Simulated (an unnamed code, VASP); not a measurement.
## Cr in VASP and in the unnamed code

```
Cr
1.0
     2.71400    0.00000    0.00000
    -1.35700    2.35039    0.00000
     0.00000    0.00000    4.41000
Cr
2
Direct
  0.33333 0.66667 0.25000
  0.66667 0.33333 0.75000
```

Alike in both runs: task single point; functional PBE; k mesh 10 × 10 × 12; occupations fermi-dirac, width 0.03 eV; collinear spin.

|  | VASP | unnamed code |
| --- | --- | --- |
| version | VASP 6.6.1 | unnamed code |
| potentials or method | VASP PAW PBE potentials, release 64 (Cr_pv) | PAW with the unnamed code's default frozen-core files, scalar-relativistic |
| plane-wave cutoff (eV) | 520 | 420 |
| valence electrons in the cell | 24 | 28 |

The unnamed code gave:

```
net moment per atom (μB)                                      : 0.87
size of the moment on the site where the two differ most (μB) : 0.80
```

Task: What did VASP give for the same quantities?

Result: net moment per atom (μB): 0.89; size of the moment on the site where the two differ most (μB): 0.83.

Site moments also hang on the region over which each program counts them. The functional is the same, so the differences come from potentials, cutoffs and numerics. VASP's potentials hold 24 valence electrons a cell and the unnamed code's 28, so a difference there can come from the potentials and not from the codes.

How long it took:

- unnamed code: 281 s of wall time on 2 threads of an Arm Neoverse V2, started by `dft run input.yaml --threads 2 --pin off --max-ram 5120MiB --backend cpu --events-out ev --progress --plain --runs-dir out`.

Each time is that of a single run on a shared host, so it is rough. A time includes anything else that the run computed. The unnamed code was a development build. These times show the scale of the cost.
